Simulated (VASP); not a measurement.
# Au in VASP: further runs, part 2 of 2

VASP 6.6.1. The steps go on from the part before.

## Step 3: Single point, PBE

The input, INCAR:

```
  PREC = Accurate
  ENCUT = 400
  EDIFF = 1E-6
  ISMEAR = -1
  SIGMA = 0.15
  LREAL = F
  LASPH = T
  NELM = 120
  ALGO = Normal
  ISIF = 2
  LWAVE = F
  LCHARG = F
  GGA = PE
  NBANDS = 78
  GGA_COMPAT = F
  NELMDL = -8
```

The input, KPOINTS:

```
regular mesh
0
Gamma
  2 2 1
```

The input, POSCAR:

```
Au
1.0
    5.7699910000      0.0000000000      0.0000000000
    2.8849960000      4.9969590000      0.0000000000
    0.0000000000      0.0000000000     16.7111780000
Au
12
Direct
    0.1666696938      0.1666613634      0.0598401860
    0.6666704737      0.1666613634      0.0598401860
    0.1666679892      0.6666654659      0.0598401860
    0.6666687691      0.6666654659      0.0598401860
    0.0936997229      0.2538143699      0.2443035434
    0.6356830720      0.2211144818      0.2569238386
    0.1349672068      0.7124933384      0.2648586473
    0.6019249573      0.7342465688      0.2611246197
   -0.2661276029      0.2432079191      0.4630134393
    0.2688264098      0.2670624274      0.4354570336
   -0.2360971335      0.7176364665      0.4305860425
    0.2247205033      0.7833164130      0.4279710263
```

Potentials or basis: VASP PAW PBE potentials, release 64 (Au).

Command:

```bash
> cat potpaw_PBE.64/Au/POTCAR > POTCAR
> mpirun -np 1 vasp_std > vasp.out
```

OUTCAR:

```text
PREC = Accurate
   ENCUT = 400
   EDIFF = 1E-6
   ISMEAR = -1
   LREAL = F
   LASPH = T
   NELM = 120
   ISIF = 2
   GGA = PE
   NELMDL = -8

 ion  position               nearest neighbor table
   1  0.167  0.167  0.060-   3 2.88   4 2.88   2 2.88   2 2.89   4 2.89   3 2.89   5 3.12
   2  0.667  0.167  0.060-   3 2.88   4 2.88   1 2.88   1 2.89   3 2.89   4 2.89   6 3.30
   3  0.167  0.667  0.060-   2 2.88   1 2.88   4 2.88   4 2.89   2 2.89   1 2.89   7 3.43
   4  0.667  0.667  0.060-   2 2.88   1 2.88   3 2.88   3 2.89   1 2.89   2 2.89   8 3.39
   5  0.094  0.254  0.244-   6 2.75   7 2.79   8 2.82   8 2.98   7 3.03   6 3.04   1 3.12  10 3.36
[... 10 lines left out ...]
  11  0.764  0.718  0.431-  10 2.77  12 2.87   9 2.88  12 2.94   8 2.97   9 3.00  10 3.03   7 3.49

  12  0.225  0.783  0.428-   9 2.81   7 2.84  10 2.86  11 2.87  10 2.93  11 2.94   9 3.09   8 3.46

  LATTYP: Found a hexagonal cell.
 ALAT       =     5.7699914357
 C/A-ratio  =     2.8962223231

  Lattice vectors:

 A1 = (  -2.8849960000,  -4.9969590000,   0.0000000000)
[... 189 lines left out ...]
      5      -5.0960      2.00000
      6      -5.0908      2.00000
[... 313 lines left out ...]
     77       6.4864      0.00000
     78       6.7319      0.00000

------------------------ aborting loop because EDIFF is reached ----------------------------------------

  FORCE on cell =-STRESS in cart. coord.  units (eV):
  Direction    XX          YY          ZZ          XY          YZ          ZX
  --------------------------------------------------------------------------------------
  -------------------------------------------------------------------------------------
  Total      -21.0151766    -22.5526279     -1.7110933     -0.1799512      0.2621141      0.6442290
  in kB      -69.8804412    -74.9928312     -5.6897907     -0.5983804      0.8715916      2.1422141
  external PRESSURE =     -50.1876877 kB  Pullay stress =       0.0000000 kB

 VOLUME and BASIS-vectors are now :
 -----------------------------------------------------------------------------
  energy-cutoff  :      400.00
  volume of cell :      481.82
      direct lattice vectors                 reciprocal lattice vectors
     5.769991000  0.000000000  0.000000000     0.173310496 -0.100060874  0.000000000
     2.884996000  4.996959000  0.000000000     0.000000000  0.200121714  0.000000000
     0.000000000  0.000000000 16.711178000     0.000000000  0.000000000  0.059840186

 POSITION                                       TOTAL-FORCE (eV/Angst)
 -----------------------------------------------------------------------------------
      1.44250      0.83280      1.00000         0.003554     -0.006152      0.184822
      4.32750      0.83280      1.00000        -0.005576     -0.011847      0.115242
      2.88500      3.33130      1.00000         0.003491      0.005746      0.068513
      5.77000      3.33130      1.00000        -0.006845      0.026494      0.098611
      1.27290      1.26830      4.08260         0.404632     -0.413946     -0.032561
      4.30580      1.10490      4.29350        -0.455143     -0.254696     -0.155584
      2.83430      3.56030      4.42610        -0.356556      0.252635     -0.269825
      5.59140      3.66900      4.36370         0.259456      0.352128     -0.083581
      4.93609      1.21530      7.73750         0.690538      0.099244     -0.331280
      2.32160      1.33450      7.27700        -0.679338     -0.408748     -0.054623
      6.47809      3.58600      7.19560        -0.276242      0.381010      0.145158
      3.55650      3.91420      7.15190         0.418030     -0.021868      0.315110
 -----------------------------------------------------------------------------------
    total drift:                                0.000384      0.000024     -0.000067

  FREE ENERGIE OF THE ION-ELECTRON SYSTEM (eV)
  ---------------------------------------------------
  free  energy   TOTEN  =       -35.1335273674 eV

  energy  without entropy=      -34.7582013559  energy(sigma->0) =      -34.94586436
```

OSZICAR:

```text
N       E                     dE             d eps       ncg     rms          rms(c)
DAV:   1     0.739835327585E+03    0.73984E+03   -0.52517E+04   624   0.120E+03
DAV:   2     0.758430846353E+01   -0.73225E+03   -0.68466E+03   702   0.262E+02
DAV:   3    -0.368756479559E+02   -0.44460E+02   -0.42493E+02   722   0.551E+01
[... 15 lines left out ...]
DAV:  19    -0.351334867475E+02   -0.60349E-04   -0.12680E-05   536   0.853E-03    0.187E-03
DAV:  20    -0.351335095204E+02   -0.22773E-04   -0.27833E-06   416   0.371E-03    0.968E-04
DAV:  21    -0.351335257649E+02   -0.16244E-04   -0.31078E-06   448   0.232E-03    0.478E-04
DAV:  22    -0.351335269694E+02   -0.12045E-05   -0.18709E-07   388   0.955E-04    0.181E-04
DAV:  23    -0.351335273674E+02   -0.39796E-06   -0.11849E-07   376   0.505E-04
   1 F= -.35133527E+02 E0= -.34945864E+02  d E =-.375326E+00
```

Wall time 3 min (1 thread of Intel Xeon 8481C, shared host); peak memory 0.42 GiB.

Results:

```yaml
Free_energy: -35.1335 eV
Largest_force: 0.795 eV/Å
Band_gap_on_the_k_mesh: zero (bands 66 and 67 overlap by 0.42 eV)
```

Forces on the atoms (eV/Å):
```
Au   0.004 -0.006  0.185
Au  -0.006 -0.012  0.115
Au   0.003  0.006  0.069
Au  -0.007  0.026  0.099
Au   0.405 -0.414 -0.033
Au  -0.455 -0.255 -0.156
Au  -0.357  0.253 -0.270
Au   0.259  0.352 -0.084
Au   0.691  0.099 -0.331
Au  -0.679 -0.409 -0.055
Au  -0.276  0.381  0.145
Au   0.418 -0.022  0.315
```

Caveat: the k points lie up to 0.63 Å⁻¹ apart; the atoms stand as in a frame of molecular dynamics; there is no dipole correction, which matters where the two faces differ; spin-orbit coupling is left out, which moves the levels of the heavy elements.
